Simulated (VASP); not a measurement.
Here is a VASP 6.6.1 calculation.

The input INCAR:

```
SYSTEM = Lu
  PREC = Accurate
  ENCUT = 520
  EDIFF = 1E-6
  ISMEAR = -1
  SIGMA = 0.08
  LREAL = .False.
  LASPH = .True.
  NELM = 100
  ALGO = Normal
  ISIF = 2
  LWAVE = .False.
  LCHARG = .False.
  GGA = PE
  NBANDS = 18
```

Contents of KPOINTS:

```
Automatic mesh
0
Gamma
  15 15 15
  0 0 0
```

POSCAR

```
Lu
1.0
   -1.9368782772      1.9368782772      1.9368782772
    1.9368782772     -1.9368782772      1.9368782772
    1.9368782772      1.9368782772     -1.9368782772
Lu
1
Direct
    0.0000000000      0.0000000000      0.0000000000
```

Potentials or basis: VASP PAW PBE potentials, release 64 (Lu).

Run with:

```console
$ cat potpaw_PBE.64/Lu/POTCAR > POTCAR
$ mpirun -np 1 vasp_std > vasp.out
```

(1) Estimate the pressure.

## Answers

(1) 1.0 GPa.

Cost: the PBE single point behind this took 2 min on one MPI rank of AMD EPYC 7R13. The host was shared, so the time is rough.
